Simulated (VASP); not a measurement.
# ZrS2 in VASP: single point with PBE+D3(BJ)

Aim: the single point of ZrS2 with PBE+D3(BJ).

Program: VASP 6.6.1. These are calculated values, not measurements. Logs are shortened: lines on timing, memory, paths and dates and some standing lists are left out, and cuts for length are marked.

## 1. The cell of the first run

The cell holds a slab with vacuum, 3 atoms: a = 3.649 Å, b = 3.649 Å, c = 23.334 Å, α = 90.00°, β = 90.00°, γ = 120.00°.

## 2. Single point, PBE+D3(BJ)

Input file INCAR:

```
ALGO = Normal
DIPOL = 0.5 0.5 0.255
EDIFF = 1E-6
ENCUT = 400
GGA = PE
GGA_COMPAT = False
IDIPOL = 3
ISIF = 2
ISMEAR = 0
IVDW = 12
LASPH = True
LCHARG = False
LDIPOL = True
LREAL = False
LWAVE = False
NBANDS = 19
NELM = 120
NELMDL = -8
PREC = Accurate
SIGMA = 0.05
```

Input file KPOINTS:

```
k-points
0
Gamma
  11 11 1
```

Input file POSCAR:

```
ZrS2
1.0
    3.6488371695      0.0000000000      0.0000000000
   -1.8244185848      3.1599856830      0.0000000000
    0.0000000000      0.0000000000     23.3343021149
S Zr
2 1
Direct
    0.6666666667      0.3333333333      0.1928491359
    0.3333333333      0.6666666667      0.3178647050
    0.0000000000      0.0000000000      0.2553569204
```

Potentials or basis: VASP PAW PBE potentials, release 64 (S, Zr_sv).

Command:

```
cat potpaw_PBE.64/S/POTCAR potpaw_PBE.64/Zr_sv/POTCAR > POTCAR
mpirun -np 1 vasp_std > vasp.out
```

OUTCAR:

```text
EDIFF = 1E-6
   ENCUT = 400
   GGA = PE
   ISIF = 2
   ISMEAR = 0
   IVDW = 12
   LASPH = True
   LREAL = False
   NELM = 120
   NELMDL = -8
   PREC = Accurate
 IVDW          = 12

 ion  position               nearest neighbor table
   1  0.667  0.333  0.193-   3 2.56   3 2.56   3 2.56
   2  0.333  0.667  0.318-   3 2.56   3 2.56   3 2.56
   3  0.000  0.000  0.255-   1 2.56   1 2.56   1 2.56   2 2.56   2 2.56   2 2.56

  LATTYP: Found a hexagonal cell.
 ALAT       =     3.6488371695
 C/A-ratio  =     6.3949968253

  Lattice vectors:

 A1 = (   3.6488371695,   0.0000000000,   0.0000000000)
 A2 = (  -1.8244185848,   3.1599856830,   0.0000000000)
 A3 = (   0.0000000000,   0.0000000000,  23.3343021149)

Analysis of symmetry for initial positions (statically):
=====================================================================
 Subroutine PRICEL returns:
 Original cell was already a primitive cell.

 Routine SETGRP: Setting up the symmetry group for a
 hexagonal supercell.

 Subroutine GETGRP returns: Found 12 space group operations
 (whereof  6 operations were pure point group operations)
 out of a pool of 24 trial point group operations.

The static configuration has the point symmetry C_3v.
 The point group associated with its full space group is D_3d.

Analysis of symmetry for dynamics (positions and initial velocities):
=====================================================================
 Subroutine PRICEL returns:
 Original cell was already a primitive cell.

 Routine SETGRP: Setting up the symmetry group for a
 hexagonal supercell.

 Subroutine GETGRP returns: Found 12 space group operations
 (whereof  6 operations were pure point group operations)
 out of a pool of 24 trial point group operations.

The dynamic configuration has the point symmetry C_3v.
 The point group associated with its full space group is D_3d.

 Subroutine INISYM returns: Found 12 space group operations
 (whereof  6 operations are pure point group operations),
 and found     1 'primitive' translations

----------------------------------------------------------------------------------------

                                     Primitive cell

  volume of cell :     269.0509

  direct lattice vectors                    reciprocal lattice vectors
     3.648837170  0.000000000  0.000000000     0.274059914  0.158228565  0.000000000
    -1.824418585  3.159985683  0.000000000     0.000000000  0.316457130  0.000000000
     0.000000000  0.000000000 23.334302115     0.000000000  0.000000000  0.042855364

  length of vectors
     3.648837170  3.648837169 23.334302115     0.316457130  0.316457130  0.042855364

  position of ions in fractional coordinates (direct lattice)
     0.666666667  0.333333333  0.192849136
     0.333333333  0.666666667  0.317864705
     0.000000000  0.000000000  0.255356920

  ion indices of the primitive-cell ions
   primitive index   ion index
                 1           1
                 2           2
                 3           3

----------------------------------------------------------------------------------------

 KPOINTS: k-points

Automatic generation of k-mesh.
 Grid dimensions read from file:
 generate k-points for:   11   11    1

 Generating k-lattice:

  Cartesian coordinates                     Fractional coordinates (reciprocal lattice)
     0.024914538  0.014384415  0.000000000     0.090909091  0.000000000  0.000000000
     0.000000000  0.028768830  0.000000000     0.000000000  0.090909091  0.000000000
     0.000000000  0.000000000  0.042855364     0.000000000  0.000000000  1.000000000

  Length of vectors
     0.028768830  0.028768830  0.042855364

  Shift w.r.t. Gamma in fractional coordinates (k-lattice)
     0.000000000  0.000000000  0.000000000

 Subroutine IBZKPT returns following result:
 ===========================================

 Found     16 irreducible k-points:

 Following reciprocal coordinates:
            Coordinates               Weight
  0.000000  0.000000  0.000000      1.000000
  0.090909  0.000000  0.000000      6.000000
  0.181818  0.000000  0.000000      6.000000
  0.272727  0.000000  0.000000      6.000000
  0.363636  0.000000  0.000000      6.000000
  0.454545  0.000000  0.000000      6.000000
[... 8 lines left out ...]
  0.272727  0.272727  0.000000      6.000000
  0.363636  0.272727  0.000000      6.000000
   k-points           NKPTS =     16   k-points in BZ     NKDIM =     16   number of bands    NBANDS=     19
   number of dos      NEDOS =    301   number of ions     NIONS =      3
   total plane-waves  NPLWV =  92160
   dimension x,y,z NGX =    24 NGY =   24 NGZ =  160
   dimension x,y,z NGXF=    48 NGYF=   48 NGZF=  320
   ions per type =               2   1
   NGX,Y,Z   is equivalent  to a cutoff of  10.93, 10.93, 11.40 a.u.
   NGXF,Y,Z  is equivalent  to a cutoff of  21.87, 21.87, 22.80 a.u.
 SYSTEM =  unknown system
   PREC   = accura    normal or accurate (medium, high low for compatibility)
   ISTART =      0    job   : 0-new  1-cont  2-samecut
   ICHARG =      2    charge: 1-file 2-atom 10-const
   ISPIN  =      1    spin polarized calculation?
   LNONCOLLINEAR =      F non collinear calculations
   LSORBIT =      F    spin-orbit coupling
   LASPH  =      T    aspherical Exc in radial PAW
   ENCUT  =  400.0 eV  29.40 Ry    5.42 a.u.   5.95  5.95 38.05*2*pi/ulx,y,z
   NELM   =    120;   NELMIN=  2; NELMDL= -8     # of ELM steps
   EDIFF  = 0.1E-05   stopping-criterion for ELM
   LREAL  =      F    real-space projection
   EDIFFG = 0.1E-04   stopping-criterion for IOM
   NSW    =      0    number of steps for IOM
   IBRION =     -1    ionic relax: 0-MD 1-quasi-New 2-CG
   NFREE  =      0    steps in history (QN), initial steepest desc. (CG)
   ISIF   =      2    stress and relaxation
   ISYM   =      2    0-nonsym 1-usesym 2-fastsym
   POTIM  = 0.5000    time-step for ionic-motion
   TEBEG  =    0.0;   TEEND  =   0.0 temperature during run
   PSTRESS=    0.0 pullay stress
   NELECT =      24.0000    total number of electrons
   NUPDOWN=      -1.0000    fix difference up-down
   EMIN   =  10.00;   EMAX   =-10.00  energy-range for DOS
   EFERMI =   0.00;   METHOD = LEGACY
   ISMEAR =     0;   SIGMA  =   0.05  broadening in eV -4-tet -1-fermi 0-gaus
   EFERMI_NEDOS =   21; number of points for ismear=-14 and -15
   IALGO  =     38    algorithm
   IMIX   =      4    mixing-type and parameters
     AMIX     =   0.40;   BMIX     =  1.00
     AMIX_MAG =   1.60;   BMIX_MAG =  1.00
  volume/ion in A,a.u.               =      89.68       605.21
  Fermi-wavevector in a.u.,A,eV,Ry     =   0.731477  1.382290  7.279906  0.535058
  Thomas-Fermi vector in A             =   1.823703
   LORBIT       =      0    0 simple, 1 ext, 2 COOP (PROOUT), +10 PAW based schemes
   GGA     = PE    functional components
   LHFCALC =     F    Hartree Fock is set to
   AEXX    =    0.0000 exact exchange contribution
   IVDW    =    12    specifies the selected vdW correction
   LEPSILON=     F    determine dielectric tensor
   LRPA    =     F    only Hartree local field effects (RPA)
 non-spin polarized calculation
 Gauss-broadening in eV      SIGMA  =   0.05
  energy-cutoff  :      400.00
  volume of cell :      269.05
 maximum number of plane-waves:      4920
 NGX is ok and might be reduce to    24

 dipolmoment           0.000000      0.000000      0.000003 electrons x Angstroem

 number of electron      24.0000006 magnetization

 dipolmoment           0.000000      0.000000     -0.000002 electrons x Angstroem

 Free energy of the ion-electron system (eV)
  ---------------------------------------------------
  ext. energy  EPLUGINS =         0.00000000
  ---------------------------------------------------
  free energy    TOTEN  =       -21.42648149 eV

  energy without entropy =      -21.42648149  energy(sigma->0) =      -21.42648149

 E-fermi :  -3.3490     XC(G=0):  -2.8404

 val. band max:       -3.6307894935   @ k =   0.0000   0.0000   0.0000
 cond. band min:      -2.5123588731   @ k =   0.4545   0.0000   0.0000
 fundamental gap:      1.1184306204
 Fermi energy:        -3.3490089343

 k-point     1 :       0.0000    0.0000    0.0000
  band No.  band energies     occupation
      1     -52.4877      2.00000
      2     -30.5552      2.00000
      3     -30.3956      2.00000
      4     -30.3956      2.00000
      5     -16.0668      2.00000
      6     -14.9187      2.00000
[... 11 lines left out ...]
     18       1.9082      0.00000
     19       2.3821      0.00000

 k-point     2 :       0.0909    0.0000    0.0000
  band No.  band energies     occupation
      1     -52.4861      2.00000
      2     -30.5504      2.00000
      3     -30.4180      2.00000
      4     -30.4004      2.00000
      5     -15.9814      2.00000
      6     -14.9306      2.00000
[... 11 lines left out ...]
     18       2.1484      0.00000
     19       2.5542      0.00000

 k-point     3 :       0.1818    0.0000    0.0000
  band No.  band energies     occupation
      1     -52.4818      2.00000
      2     -30.5376      2.00000
      3     -30.4772      2.00000
      4     -30.4132      2.00000
      5     -15.7479      2.00000
      6     -14.9599      2.00000
[... 11 lines left out ...]
     18       2.6883      0.00000
     19       2.9863      0.00000

 k-point     4 :       0.2727    0.0000    0.0000
  band No.  band energies     occupation
      1     -52.4761      2.00000
      2     -30.5551      2.00000
      3     -30.5192      2.00000
      4     -30.4299      2.00000
      5     -15.4446      2.00000
      6     -14.9760      2.00000
[... 231 lines left out ...]
     18       3.9327      0.00000
     19       4.4094      0.00000

 k-point    15 :       0.2727    0.2727    0.0000
  band No.  band energies     occupation
      1     -52.4661      2.00000
      2     -30.6168      2.00000
      3     -30.5303      2.00000
      4     -30.4898      2.00000
      5     -14.9741      2.00000
      6     -14.8818      2.00000
[... 11 lines left out ...]
     18       4.6248      0.00000
     19       4.7507      0.00000

 k-point    16 :       0.3636    0.2727    0.0000
  band No.  band energies     occupation
      1     -52.4651      2.00000
      2     -30.6092      2.00000
      3     -30.5547      2.00000
      4     -30.4871      2.00000
      5     -14.9554      2.00000
      6     -14.8362      2.00000
[... 11 lines left out ...]
     18       4.8326      0.00000
     19       4.9089      0.00000

------------------------ aborting loop because EDIFF is reached ----------------------------------------

 vacuum level on the upper side and lower side of the slab       (xc-potential included)        -0.111        -0.111

 Edisp (eV)   -0.73701

 E8    (eV) :    -0.3343

  FORCE on cell =-STRESS in cart. coord.  units (eV):
  Direction    XX          YY          ZZ          XY          YZ          ZX
  --------------------------------------------------------------------------------------
  -------------------------------------------------------------------------------------
  Total      -0.04593    -0.04593    -0.01914     0.00000     0.00000     0.00000
  in kB      -0.27352    -0.27352    -0.11395     0.00000     0.00000     0.00000
  external pressure =       -0.22 kB  Pullay stress =        0.00 kB

 VOLUME and BASIS-vectors are now :
 -----------------------------------------------------------------------------
  energy-cutoff  :      400.00
  volume of cell :      269.05
      direct lattice vectors                 reciprocal lattice vectors
     3.648837170  0.000000000  0.000000000     0.274059914  0.158228565  0.000000000
    -1.824418585  3.159985683  0.000000000     0.000000000  0.316457130  0.000000000
     0.000000000  0.000000000 23.334302115     0.000000000  0.000000000  0.042855364

 POSITION                                       TOTAL-FORCE (eV/Angst)
 -----------------------------------------------------------------------------------
      1.82442      1.05333      4.50000         0.000000     -0.000000     -0.009273
     -0.00000      2.10666      7.41715        -0.000000      0.000000      0.009273
      0.00000      0.00000      5.95858        -0.000000     -0.000000      0.000000
 -----------------------------------------------------------------------------------
    total drift:                               -0.000000     -0.000000     -0.000030

  FREE ENERGIE OF THE ION-ELECTRON SYSTEM (eV)
  ---------------------------------------------------
  free  energy   TOTEN  =       -22.1634874653 eV

  energy  without entropy=      -22.1634874653  energy(sigma->0) =      -22.16348747

 vacuum level on the upper side and lower side of the slab         2.659         2.658
```

Run time: 95 s. Hardware: 1 thread of AMD EPYC 7R43 (Zen 3), shared host; peak memory 0.27 GiB.

Results:

| Quantity | Value |
| --- | --- |
| Free energy | -22.1635 eV |
| Largest force | 0.009 eV/Å |
| Band gap on the k mesh | 1.12 eV (least direct gap 1.69 eV) |
| Dispersion energy per atom | -0.246 eV |

Forces in eV/Å, atoms in the order of the input:
```
S    0.000  0.000 -0.009
S    0.000  0.000  0.009
Zr   0.000  0.000  0.000
```
